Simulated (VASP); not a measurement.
# Ta16Si in VASP: further runs

Ta16Si is run at these levels: PBE; tasks: single point.

Program: VASP 6.6.1. These are calculated values, not measurements. Logs are shortened: lines on timing, memory, paths and dates and some standing lists are left out, and cuts for length are marked.

## (1) The cell of the first run

The cell holds a slab with vacuum, 17 atoms: a = 6.638 Å, b = 6.638 Å, c = 20.300 Å, α = 90.00°, β = 90.00°, γ = 90.00°.

## (2) Single point, PBE

Input file INCAR:

```
PREC = Accurate
ENCUT = 520
EDIFF = 1E-6
ISMEAR = 0
SIGMA = 0.1
LREAL = Auto
LASPH = T
NELM = 80
ALGO = Normal
ISIF = 2
LWAVE = F
LCHARG = F
LDIPOL = T
IDIPOL = 3
DIPOL = 0.5 0.5 0.331
GGA = PE
NBANDS = 104
```

Input file KPOINTS:

```
Automatic mesh
0
Gamma
  4 4 1
```

Input file POSCAR:

```
Ta16Si
1.0
    6.6379342679      0.0000000000      0.0000000000
    0.0000000000      6.6379342679      0.0000000000
    0.0000000000      0.0000000000     20.2996559574
Ta Si
16 1
Direct
    0.2500000000      0.2500000000      0.1970476745
    0.2500000000      0.7500000000      0.1970476745
    0.7500000000      0.2500000000      0.1970476745
    0.7500000000      0.7500000000      0.1970476745
    0.0000000000      0.0000000000      0.2787970190
    0.0000000000      0.5000000000      0.2787970190
    0.5000000000      0.0000000000      0.2787970190
    0.5000000000      0.5000000000      0.2787970190
    0.2500000000      0.2500000000      0.3599139064
    0.2500000000      0.7500000000      0.3599139064
    0.7500000000      0.2500000000      0.3599139064
    0.7500000000      0.7500000000      0.3599139064
    0.0000000000      0.0000000000      0.4334879357
    0.0000000000      0.5000000000      0.4334879357
    0.5000000000      0.0000000000      0.4334879357
    0.5000000000      0.5000000000      0.4334879357
    0.0625000000      0.1250000000      0.5424805268
```

Potentials or basis: VASP PAW PBE potentials, release 64 (Ta_pv, Si).

Launch:

```
cat potpaw_PBE.64/Ta_pv/POTCAR potpaw_PBE.64/Si/POTCAR > POTCAR
mpirun -np 1 vasp_std > vasp.out
```

OUTCAR:

```text
PREC = Accurate
   ENCUT = 520
   EDIFF = 1E-6
   ISMEAR = 0
   LREAL = Auto
   LASPH = T
   NELM = 80
   ISIF = 2
   GGA = PE

 ion  position               nearest neighbor table
   1  0.250  0.250  0.197-   5 2.87   6 2.87   7 2.87   8 2.87   9 3.31   3 3.32   2 3.32   2 3.32
                             3 3.32
   2  0.250  0.750  0.197-   5 2.87   6 2.87   7 2.87   8 2.87  10 3.31   4 3.32   1 3.32   1 3.32
                             4 3.32
   3  0.750  0.250  0.197-   5 2.87   6 2.87   7 2.87   8 2.87  11 3.31   4 3.32   1 3.32   4 3.32
                             1 3.32
   4  0.750  0.750  0.197-   5 2.87   6 2.87   7 2.87   8 2.87  12 3.31   3 3.32   2 3.32   3 3.32
                             2 3.32
   5  0.000  0.000  0.279-   9 2.87  10 2.87  11 2.87  12 2.87   1 2.87   2 2.87   3 2.87   4 2.87
                            13 3.14   7 3.32   6 3.32   6 3.32   7 3.32
   6  0.000  0.500  0.279-   9 2.87  10 2.87  11 2.87  12 2.87   1 2.87   2 2.87   3 2.87   4 2.87
                            14 3.14   8 3.32   5 3.32   5 3.32   8 3.32
   7  0.500  0.000  0.279-   9 2.87  10 2.87  11 2.87  12 2.87   1 2.87   2 2.87   3 2.87   4 2.87
                            15 3.14   8 3.32   5 3.32   8 3.32   5 3.32
   8  0.500  0.500  0.279-   9 2.87  10 2.87  11 2.87  12 2.87   1 2.87   2 2.87   3 2.87   4 2.87
                            16 3.14   7 3.32   6 3.32   7 3.32   6 3.32
   9  0.250  0.250  0.360-  13 2.78  14 2.78  15 2.78  16 2.78   5 2.87   6 2.87   7 2.87   8 2.87
                             1 3.31  10 3.32  11 3.32  10 3.32  11 3.32
  10  0.250  0.750  0.360-  13 2.78  14 2.78  15 2.78  16 2.78   5 2.87   6 2.87   7 2.87   8 2.87
                             2 3.31   9 3.32  12 3.32   9 3.32  12 3.32
  11  0.750  0.250  0.360-  13 2.78  14 2.78  15 2.78  16 2.78   5 2.87   6 2.87   7 2.87   8 2.87
                             3 3.31   9 3.32  12 3.32  12 3.32   9 3.32
  12  0.750  0.750  0.360-  13 2.78  14 2.78  15 2.78  16 2.78   5 2.87   6 2.87   7 2.87   8 2.87
                             4 3.31  10 3.32  11 3.32  11 3.32  10 3.32
  13  0.000  0.000  0.433-  17 2.40  10 2.78  11 2.78  12 2.78   9 2.78   5 3.14  15 3.32  14 3.32
                            14 3.32  15 3.32
  14  0.000  0.500  0.433-   9 2.78  10 2.78  11 2.78  12 2.78   6 3.14  13 3.32  16 3.32  13 3.32
                            16 3.32  17 3.36
  15  0.500  0.000  0.433-   9 2.78  10 2.78  11 2.78  12 2.78   7 3.14  13 3.32  16 3.32  16 3.32
                            13 3.32
  16  0.500  0.500  0.433-   9 2.78  10 2.78  11 2.78  12 2.78   8 3.14  14 3.32  15 3.32  15 3.32
                            14 3.32
  17  0.062  0.125  0.542-  13 2.40  14 3.36

  LATTYP: Found a simple tetragonal cell.
 ALAT       =     6.6379342679
 C/A-ratio  =     3.0581284987

  Lattice vectors:

 A1 = (   6.6379342679,   0.0000000000,   0.0000000000)
 A2 = (   0.0000000000,   6.6379342679,   0.0000000000)
 A3 = (   0.0000000000,   0.0000000000,  20.2996559574)

Analysis of symmetry for initial positions (statically):
[... 163 lines left out ...]
  Thomas-Fermi vector in A             =   2.088547
   LORBIT       =      0    0 simple, 1 ext, 2 COOP (PROOUT), +10 PAW based schemes
   GGA     = PE    functional components
   LHFCALC =     F    Hartree Fock is set to
   AEXX    =    0.0000 exact exchange contribution
   IVDW    =     0    specifies the selected vdW correction
   LEPSILON=     F    determine dielectric tensor
   LRPA    =     F    only Hartree local field effects (RPA)
 non-spin polarized calculation
 Gauss-broadening in eV      SIGMA  =   0.10
  energy-cutoff  :      520.00
  volume of cell :      894.45
 maximum number of plane-waves:     24163
 NGX is ok and might be reduce to    50

 dipolmoment           0.000000      0.000000     -2.367521 electrons x Angstroem

 number of electron     179.9999955 magnetization

 dipolmoment           0.000000      0.000000      0.137846 electrons x Angstroem

 Free energy of the ion-electron system (eV)
  ---------------------------------------------------
  ext. energy  EPLUGINS =         0.00000000
  ---------------------------------------------------
  free energy    TOTEN  =      -177.99810074 eV

  energy without entropy =     -177.90826833  energy(sigma->0) =     -177.95318454

 E-fermi :  -0.5495     XC(G=0):  -5.5291

 val. band max:       -0.5663288457   @ k =   0.0000   0.0000   0.0000
 cond. band min:      -0.5472262185   @ k =  -0.2500   0.2500   0.0000
 fundamental gap:      0.0191026272
 Fermi energy:        -0.5494997569

 k-point     1 :       0.0000    0.0000    0.0000
  band No.  band energies     occupation
      1     -35.5860      2.00000
      2     -35.5778      2.00000
      3     -35.5711      2.00000
      4     -35.5703      2.00000
      5     -35.5692      2.00000
      6     -35.5676      2.00000
[... 1039 lines left out ...]
    101      -0.0978      0.00000
    102       0.0022      0.00000
 [bands above 102 left out]

------------------------ aborting loop because EDIFF is reached ----------------------------------------

 vacuum level on the upper side and lower side of the slab       (xc-potential included)         0.045        -0.498

  FORCE on cell =-STRESS in cart. coord.  units (eV):
  Direction    XX          YY          ZZ          XY          YZ          ZX
  --------------------------------------------------------------------------------------
  -------------------------------------------------------------------------------------
  Total      -17.9870507    -17.8730979     -3.8598430      0.0869711      1.8399603      1.0057546
  in kB      -32.2192903    -32.0151724     -6.9139407      0.1557870      3.2958274      1.8015572
  external PRESSURE =     -23.7161344 kB  Pullay stress =       0.0000000 kB

 VOLUME and BASIS-vectors are now :
 -----------------------------------------------------------------------------
  energy-cutoff  :      520.00
  volume of cell :      894.45
      direct lattice vectors                 reciprocal lattice vectors
     6.637934268  0.000000000  0.000000000     0.150649277  0.000000000  0.000000000
     0.000000000  6.637934268  0.000000000     0.000000000  0.150649277  0.000000000
     0.000000000  0.000000000 20.299655957     0.000000000  0.000000000  0.049261919

 POSITION                                       TOTAL-FORCE (eV/Angst)
 -----------------------------------------------------------------------------------
      1.65948      1.65948      4.00000        -0.008941      0.003308      0.885126
      1.65948      4.97845      4.00000        -0.025025      0.029573      0.820538
      4.97845      1.65948      4.00000         0.037593     -0.024349      0.824975
      4.97845      4.97845      4.00000         0.036458      0.042831      0.812628
      0.00000      0.00000      5.65948         0.074534      0.102978     -1.232548
      0.00000      3.31897      5.65948         0.035870     -0.012899     -0.781798
[... 9 lines left out ...]
      3.31897      3.31897      8.79966         0.086792      0.098563     -0.272441
      0.41487      0.82974     11.01217         0.579071      1.002834      0.026559
 -----------------------------------------------------------------------------------
    total drift:                               -0.000580      0.001036      0.006347

  FREE ENERGIE OF THE ION-ELECTRON SYSTEM (eV)
  ---------------------------------------------------
  free  energy   TOTEN  =      -177.9981007444 eV

  energy  without entropy=     -177.9082683348  energy(sigma->0) =     -177.95318454

 vacuum level on the upper side and lower side of the slab         3.799         3.244
```

OSZICAR:

```text
N       E                     dE             d eps       ncg     rms          rms(c)
DAV:   1     0.151559246223E+04    0.15156E+04   -0.98749E+04  2672   0.149E+03
DAV:   2    -0.106923518616E+03   -0.16225E+04   -0.15948E+04  2392   0.386E+02
DAV:   3    -0.193179210624E+03   -0.86256E+02   -0.83205E+02  2632   0.715E+01
[... 25 lines left out ...]
DAV:  29    -0.177998094640E+03   -0.28045E-05   -0.68651E-07  1504   0.216E-03    0.135E-03
DAV:  30    -0.177998097169E+03   -0.25300E-05   -0.34764E-07  1336   0.175E-03    0.531E-04
DAV:  31    -0.177998098775E+03   -0.16052E-05   -0.23044E-07  1312   0.122E-03    0.349E-04
DAV:  32    -0.177998099953E+03   -0.11784E-05   -0.14067E-07  1296   0.858E-04    0.365E-04
DAV:  33    -0.177998100744E+03   -0.79132E-06   -0.74623E-08  1280   0.742E-04
   1 F= -.17799810E+03 E0= -.17795318E+03  d E =-.898324E-01
```

stdout:

```text
POSCAR found type information on POSCAR TaSi
 POSCAR found :  2 types and      17 ions
 scaLAPACK will be used
 LDA part: xc-table for (Slater+PW92), standard interpolation
 POSCAR, INCAR and KPOINTS ok, starting setup
 FFT: planning ... GRIDC
 FFT: planning ... GRID_SOFT
 FFT: planning ... GRID
 WAVECAR not read
 entering main loop
```

It took 78 min on 1 thread of Intel Xeon 8259CL, shared host; peak memory 1.1 GiB.

Results:

* Free energy: -177.9981 eV
* Largest force: 1.239 eV/Å
* Band gap on the k mesh: zero (bands 90 and 91 overlap by 0.41 eV)

Forces on the atoms (eV/Å):
```
Ta  -0.009  0.003  0.885
Ta  -0.025  0.030  0.821
Ta   0.038 -0.024  0.825
Ta   0.036  0.043  0.813
Ta   0.075  0.103 -1.233
Ta   0.036 -0.013 -0.782
Ta   0.009  0.033 -0.731
Ta  -0.034 -0.035 -0.709
Ta  -0.011  0.058 -0.168
Ta   0.307 -0.245 -0.282
Ta  -0.218  0.231 -0.326
Ta  -0.199 -0.142 -0.139
Ta  -0.410 -0.651  0.117
Ta  -0.024 -0.511  0.821
Ta  -0.236  0.019  0.333
Ta   0.087  0.099 -0.272
Si   0.579  1.003  0.027
```

Caveat: spin-orbit coupling is left out, which moves the levels of the heavy elements.

## (3) Single point, PBE

Input file INCAR:

```
SYSTEM = Ta16Si
PREC     = Accurate       ! precision mode
ENCUT    = 520            ! plane-wave cutoff, eV
EDIFF    = 1E-6           ! SCF threshold, eV
ISMEAR   = 0              ! smearing method
SIGMA    = 0.1            ! smearing width, eV
LREAL    = Auto         
LASPH    = .TRUE.         ! aspherical terms in the spheres
NELM     = 100            ! most SCF steps
ALGO     = Normal         ! electronic algorithm
ISIF     = 2              ! what is computed and relaxed
LWAVE    = .FALSE.        ! write WAVECAR
LCHARG   = .FALSE.        ! write CHGCAR
LDIPOL   = .TRUE.       
IDIPOL   = 3            
DIPOL    = 0.5 0.5 0.329
GGA      = PE             ! functional
NBANDS   = 104            ! bands
```

Input file KPOINTS:

```
regular mesh
0
G
  4 4 1
  0 0 0
```

Changes to POSCAR since step 2:

```diff
@@ -24,2 +24,2 @@
     0.5000000000      0.5000000000      0.4334879357
-    0.0625000000      0.1250000000      0.5424805268
+    0.1250000000      0.1875000000      0.5211796957
```

Potentials or basis: VASP PAW PBE potentials, release 64 (Ta_pv, Si).

Launch:

```
cat potpaw_PBE.64/Ta_pv/POTCAR potpaw_PBE.64/Si/POTCAR > POTCAR
mpirun -np 1 vasp_std > vasp.out
```

Run time: 28 min. Hardware: 1 thread of Intel Xeon 6975P-C (Granite Rapids), shared host; peak memory 1.1 GiB.

It converged, with:

* Free energy: -179.1807 eV
* Largest force: 2.920 eV/Å
* Band gap on the k mesh: zero (bands 90 and 91 overlap by 0.73 eV)

Forces in eV/Å, atoms in the order of the input:
```
Ta   0.002  0.009  0.923
Ta  -0.035  0.009  0.809
Ta   0.028 -0.028  0.780
Ta   0.056  0.047  0.789
Ta   0.114  0.118 -1.180
Ta   0.065 -0.036 -0.850
Ta   0.016  0.078 -0.719
Ta  -0.065 -0.072 -0.747
Ta  -0.199 -0.096 -0.114
Ta   0.353 -0.170 -0.403
Ta  -0.227  0.166 -0.454
Ta  -0.104 -0.018 -0.162
Ta  -1.477 -1.829 -0.774
Ta  -0.099 -0.441  1.272
Ta  -0.342 -0.026  0.652
Ta  -0.004  0.084  0.162
Si   1.916  2.204  0.018
```

Levels at points of the mesh, in eV from the Fermi level:
```tsv
k point	band 87	band 88	band 89	band 90	band 91	band 92	band 93	band 94
(0.00, 0.00, 0.00)	0.01	0.07	0.13	0.17	0.18	0.35	0.37	0.37
(0.50, 0.00, 0.00)	-0.47	-0.35	-0.29	-0.20	-0.01	0.22	0.29	0.29
(0.00, 0.50, 0.00)	-0.46	-0.37	-0.32	-0.18	-0.13	0.22	0.29	0.29
(0.50, 0.50, 0.00)	-0.92	-0.82	-0.78	-0.73	-0.55	-0.11	-0.09	-0.06
```

Caveat: spin-orbit coupling is left out, which moves the levels of the heavy elements.
